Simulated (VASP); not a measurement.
# ZnGe3 (P1) in VASP: a series of runs

The runs below take ZnGe3 through single point, with PBE.

Program: VASP 6.6.1. These are calculated values, not measurements. Logs are shortened: lines on timing, memory, paths and dates and some standing lists are left out, and cuts for length are marked.

**1. The cell of the first run**

The typed cell holds 4 atoms: a = 4.282 Å, b = 4.279 Å, c = 4.303 Å, α = 90.12°, β = 90.83°, γ = 89.36°.

**2. Single point, PBE**

Input file INCAR:

```
PREC = Accurate
ENCUT = 520
EDIFF = 1E-6
ISMEAR = 0
SIGMA = 0.1
LREAL = F
LASPH = T
NELM = 100
ALGO = Normal
ISIF = 2
LWAVE = F
LCHARG = F
GGA = PE
NBANDS = 35
```

Input file KPOINTS:

```
regular mesh
0
Gamma
  4 4 4
```

Input file POSCAR:

```
ZnGe3
1.0
    4.2820294024      0.0237403004     -0.0310480800
    0.0237403004      4.2784453957     -0.0045224374
   -0.0310480800     -0.0045224374      4.3027946778
Zn Ge
1 3
Direct
    0.0044300000      0.0009700000      0.0081800000
    0.9925300000      0.4954100000      0.5057800000
    0.4958000000      0.9970100000      0.5061200000
    0.5068700000      0.5053100000      0.0008500000
```

Potentials or basis: VASP PAW PBE potentials, release 64 (Zn, Ge_d).

Run with:

```console
$ cat potpaw_PBE.64/Zn/POTCAR potpaw_PBE.64/Ge_d/POTCAR > POTCAR
$ mpirun -np 1 vasp_std > vasp.out
```

OUTCAR:

```text
PREC = Accurate
   ENCUT = 520
   EDIFF = 1E-6
   ISMEAR = 0
   LREAL = F
   LASPH = T
   NELM = 100
   ISIF = 2
   GGA = PE

 ion  position               nearest neighbor table
   1  0.004  0.001  0.008-   3 2.98
   2  0.993  0.495  0.506-
   3  0.496  0.997  0.506-   1 2.98
   4  0.507  0.505  0.001-

  LATTYP: Found a triclinic cell.
 ALAT       =     4.2822077703
 B/A-ratio  =     1.0048342589
 C/A-ratio  =     0.9991373329
 COS(alpha) =     0.0021480224
 COS(beta)  =     0.0111000098
 COS(gamma) =     0.0144714199

  Lattice vectors:

 A1 = (   4.2820294024,   0.0237403004,  -0.0310480800)
 A2 = (   0.0310480800,   0.0045224374,  -4.3027946778)
 A3 = (   0.0237403004,   4.2784453957,  -0.0045224374)

Analysis of symmetry for initial positions (statically):
=====================================================================
 Subroutine PRICEL returns:
 Original cell was already a primitive cell.

 Routine SETGRP: Setting up the symmetry group for a
 triclinic supercell.

 Subroutine GETGRP returns: Found  1 space group operations
 (whereof  1 operations were pure point group operations)
 out of a pool of  2 trial point group operations.

The static configuration has the point symmetry C_1 .

Analysis of symmetry for dynamics (positions and initial velocities):
=====================================================================
 Subroutine PRICEL returns:
 Original cell was already a primitive cell.

 Routine SETGRP: Setting up the symmetry group for a
 triclinic supercell.

 Subroutine GETGRP returns: Found  1 space group operations
 (whereof  1 operations were pure point group operations)
 out of a pool of  2 trial point group operations.

The dynamic configuration has the point symmetry C_1 .

 Subroutine INISYM returns: Found  1 space group operations
 (whereof  1 operations are pure point group operations),
 and found     1 'primitive' translations

----------------------------------------------------------------------------------------

                                     Primitive cell
[... 81 lines left out ...]
   dimension x,y,z NGXF=    64 NGYF=   64 NGZF=   64
   ions per type =               1   3
   NGX,Y,Z   is equivalent  to a cutoff of  12.42, 12.43, 12.36 a.u.
   NGXF,Y,Z  is equivalent  to a cutoff of  24.85, 24.87, 24.73 a.u.
 SYSTEM =  unknown system
   PREC   = accura    normal or accurate (medium, high low for compatibility)
   ISTART =      0    job   : 0-new  1-cont  2-samecut
   ICHARG =      2    charge: 1-file 2-atom 10-const
   ISPIN  =      1    spin polarized calculation?
   LNONCOLLINEAR =      F non collinear calculations
   LSORBIT =      F    spin-orbit coupling
   LASPH  =      T    aspherical Exc in radial PAW
   ENCUT  =  520.0 eV  38.22 Ry    6.18 a.u.   7.96  7.96  8.00*2*pi/ulx,y,z
   NELM   =    100;   NELMIN=  2; NELMDL= -5     # of ELM steps
   EDIFF  = 0.1E-05   stopping-criterion for ELM
   LREAL  =      F    real-space projection
   EDIFFG = 0.1E-04   stopping-criterion for IOM
   NSW    =      0    number of steps for IOM
   IBRION =     -1    ionic relax: 0-MD 1-quasi-New 2-CG
   NFREE  =      0    steps in history (QN), initial steepest desc. (CG)
   ISIF   =      2    stress and relaxation
   ISYM   =      2    0-nonsym 1-usesym 2-fastsym
   POTIM  = 0.5000    time-step for ionic-motion
   TEBEG  =    0.0;   TEEND  =   0.0 temperature during run
   PSTRESS=    0.0 pullay stress
   NELECT =      54.0000    total number of electrons
   NUPDOWN=      -1.0000    fix difference up-down
   EMIN   =  10.00;   EMAX   =-10.00  energy-range for DOS
   EFERMI =   0.00;   METHOD = LEGACY
   ISMEAR =     0;   SIGMA  =   0.10  broadening in eV -4-tet -1-fermi 0-gaus
   EFERMI_NEDOS =   21; number of points for ismear=-14 and -15
   IALGO  =     38    algorithm
   IMIX   =      4    mixing-type and parameters
     AMIX     =   0.40;   BMIX     =  1.00
     AMIX_MAG =   1.60;   BMIX_MAG =  1.00
  volume/ion in A,a.u.               =      19.71       132.98
  Fermi-wavevector in a.u.,A,eV,Ry     =   1.443188  2.727229 28.338091  2.082791
  Thomas-Fermi vector in A             =   2.561624
   LORBIT       =      0    0 simple, 1 ext, 2 COOP (PROOUT), +10 PAW based schemes
   GGA     = PE    functional components
   LHFCALC =     F    Hartree Fock is set to
   AEXX    =    0.0000 exact exchange contribution
   IVDW    =     0    specifies the selected vdW correction
   LEPSILON=     F    determine dielectric tensor
   LRPA    =     F    only Hartree local field effects (RPA)
 non-spin polarized calculation
 Gauss-broadening in eV      SIGMA  =   0.10
  energy-cutoff  :      520.00
  volume of cell :       78.82
 maximum number of plane-waves:      2156
   NGX = 15   NGY = 15   NGZ = 15

 number of electron      54.0000032 magnetization

 Free energy of the ion-electron system (eV)
  ---------------------------------------------------
  ext. energy  EPLUGINS =         0.00000000
  ---------------------------------------------------
  free energy    TOTEN  =       -13.58786183 eV

  energy without entropy =      -13.57477337  energy(sigma->0) =      -13.58131760

 E-fermi :   5.0204     XC(G=0): -10.8881

 val. band max:        5.0151590343   @ k =  -0.2500  -0.0000   0.2500
 cond. band min:       5.0384433726   @ k =   0.2500   0.2500   0.0000
 fundamental gap:      0.0232843383
 Fermi energy:         5.0203576929

 k-point     1 :       0.0000    0.0000    0.0000
  band No.  band energies     occupation
      1     -19.6610      2.00000
      2     -19.6585      2.00000
      3     -19.6538      2.00000
      4     -19.6461      2.00000
      5     -19.6226      2.00000
      6     -19.6124      2.00000
[... 901 lines left out ...]
     34      10.3879      0.00000
     35      13.5946      0.00000

 [... further k-points ...]
[... 5 lines left out ...]
  --------------------------------------------------------------------------------------
  -------------------------------------------------------------------------------------
  Total       -1.8979832     -1.7968548     -2.0128742     -0.2410754      0.0363456      0.2994923
  in kB      -38.5791994    -36.5236220    -40.9145215     -4.9001991      0.7387760      6.0876049
  external PRESSURE =     -38.6724476 kB  Pullay stress =       0.0000000 kB

 VOLUME and BASIS-vectors are now :
 -----------------------------------------------------------------------------
  energy-cutoff  :      520.00
  volume of cell :       78.82
      direct lattice vectors                 reciprocal lattice vectors
     4.282029402  0.023740300 -0.031048080     0.233553512 -0.001294165  0.001683914
     0.023740300  4.278445396 -0.004522437    -0.001294165  0.233737187  0.000236330
    -0.031048080 -0.004522437  4.302794678     0.001683914  0.000236330  0.232419492

 POSITION                                       TOTAL-FORCE (eV/Angst)
 -----------------------------------------------------------------------------------
      0.01874      0.00422      0.03505         0.016329      0.007349      0.009135
      4.24610      2.14086      2.14321         0.007581     -0.020741     -0.010100
      2.13099      4.27513      2.15783        -0.027754      0.008127     -0.007683
      2.18240      2.17397     -0.01437         0.003844      0.005264      0.008648
 -----------------------------------------------------------------------------------
    total drift:                               -0.001692     -0.001232      0.001856

  FREE ENERGIE OF THE ION-ELECTRON SYSTEM (eV)
  ---------------------------------------------------
  free  energy   TOTEN  =       -13.5878618331 eV

  energy  without entropy=      -13.5747733658  energy(sigma->0) =      -13.58131760
```

OSZICAR:

```text
N       E                     dE             d eps       ncg     rms          rms(c)
DAV:   1     0.440056892295E+03    0.44006E+03   -0.26682E+04  2880   0.409E+03
DAV:   2     0.644674232889E+02   -0.37559E+03   -0.36578E+03  2520   0.772E+02
DAV:   3    -0.991035140360E+01   -0.74378E+02   -0.73512E+02  2732   0.203E+02
DAV:   4    -0.137334641500E+02   -0.38231E+01   -0.38003E+01  2884   0.514E+01
DAV:   5    -0.138067815892E+02   -0.73317E-01   -0.73296E-01  2731   0.826E+00    0.275E+00
DAV:   6    -0.136117056860E+02    0.19508E+00   -0.80527E-01  3109   0.123E+01    0.235E+00
DAV:   7    -0.135944619968E+02    0.17244E-01   -0.11190E-01  2708   0.330E+00    0.102E+00
DAV:   8    -0.135880215913E+02    0.64404E-02   -0.14107E-02  2816   0.150E+00    0.171E-01
DAV:   9    -0.135878446225E+02    0.17697E-03   -0.20032E-03  3108   0.105E+00    0.577E-02
DAV:  10    -0.135878521900E+02   -0.75675E-05   -0.54075E-04  3437   0.448E-01    0.255E-02
DAV:  11    -0.135878601023E+02   -0.79123E-05   -0.61028E-05  2963   0.106E-01    0.101E-02
DAV:  12    -0.135878617456E+02   -0.16433E-05   -0.81530E-06  3042   0.784E-02    0.174E-03
DAV:  13    -0.135878618331E+02   -0.87532E-07   -0.27051E-06  1934   0.325E-02
   1 F= -.13587862E+02 E0= -.13581318E+02  d E =-.130885E-01
```

stdout:

```text
POSCAR found type information on POSCAR ZnGe
 POSCAR found :  2 types and       4 ions
 scaLAPACK will be used
 LDA part: xc-table for (Slater+PW92), standard interpolation
 POSCAR, INCAR and KPOINTS ok, starting setup
 FFT: planning ... GRIDC
 FFT: planning ... GRID_SOFT
 FFT: planning ... GRID
 WAVECAR not read
 entering main loop
```

Run time: 2.6 min. Hardware: 1 thread of AMD EPYC 7R13, shared host; peak memory 0.19 GiB.

What came out:

* Free energy: -13.5879 eV
* Pressure: -3.9 GPa
* Largest force: 0.030 eV/Å
* Band gap on the k mesh: zero (band 27 reaches 6.19 eV, above the bottom of band 28 at 2.15 eV)

Forces on the atoms (eV/Å):
```
Zn   0.016  0.007  0.009
Ge   0.008 -0.021 -0.010
Ge  -0.028  0.008 -0.008
Ge   0.004  0.005  0.009
```

Caveat: the k points lie up to 0.37 Å⁻¹ apart.

**3. Single point, PBE**

This run uses another cell than the first one, of 19.80 Å³/atom, 1.005 times its volume.

Input file INCAR:

```
ALGO = Normal ; EDIFF = 1E-6
ENCUT = 520 ; GGA = PE
ISIF = 2 ; ISMEAR = 0
LASPH = True ; LCHARG = False
LREAL = False ; LWAVE = False
NBANDS = 35 ; NELM = 100
PREC = Accurate ; SIGMA = 0.1
```

Input file KPOINTS:

```
k-points
0
Gamma
  4 4 4
```

Input file POSCAR:

```
ZnGe3
1.0
    4.2891900000      0.0237800000     -0.0311000000
    0.0237800000      4.2856000000     -0.0045300000
   -0.0311000000     -0.0045300000      4.3099900000
Zn Ge
1 3
Direct
    0.0044300000      0.0009700000      0.0081800000
    0.9925300000      0.4954100000      0.5057800000
    0.4958000000      0.9970100000      0.5061200000
    0.5068700000      0.5053100000      0.0008500000
```

Potentials or basis: VASP PAW PBE potentials, release 64 (Zn, Ge_d).

Run with:

```console
$ cat potpaw_PBE.64/Zn/POTCAR potpaw_PBE.64/Ge_d/POTCAR > POTCAR
$ mpirun -np 1 vasp_std > vasp.out
```

Run time: 2.4 min. Hardware: 1 thread of AMD EPYC 7R13, shared host; peak memory 0.19 GiB.

The run converged. Its results:

- Free energy: -13.5781 eV
- Pressure: -4.1 GPa
- Largest force: 0.028 eV/Å
- Band gap on the k mesh: zero (band 27 reaches 6.13 eV, above the bottom of band 28 at 2.11 eV)

Forces in eV/Å, atoms in the order of the input:
```
Zn   0.016  0.007  0.009
Ge   0.004 -0.021 -0.009
Ge  -0.026  0.007 -0.007
Ge   0.007  0.007  0.007
```

Stress tensor (GPa, compression positive):
```
-4.07 -0.46  0.58
-0.46 -3.86  0.07
 0.58  0.07 -4.25
```

Levels at points of the mesh, in eV from the Fermi level:
```csv
k point,band 25,band 26,band 27,band 28,band 29,band 30
"(0.00, 0.00, 0.00)",-3.27,-3.23,-1.27,2.70,2.81,2.96
"(0.50, 0.00, 0.00)",-1.50,-1.44,-0.64,-0.58,0.55,0.72
"(0.00, 0.50, 0.00)",-1.56,-1.41,-0.67,-0.57,0.54,0.70
"(0.50, 0.50, 0.00)",-0.62,0.13,0.35,0.39,0.72,0.77
"(0.00, 0.00, 0.50)",-1.53,-1.42,-0.67,-0.57,0.61,0.76
"(0.50, 0.00, 0.50)",-0.52,0.24,0.41,0.45,0.69,0.81
"(0.00, 0.50, 0.50)",-0.54,0.21,0.41,0.46,0.72,0.77
"(0.50, 0.50, 0.50)",-4.29,-4.24,-4.21,-2.86,6.59,6.70
```

Caveat: the k points lie up to 0.37 Å⁻¹ apart.
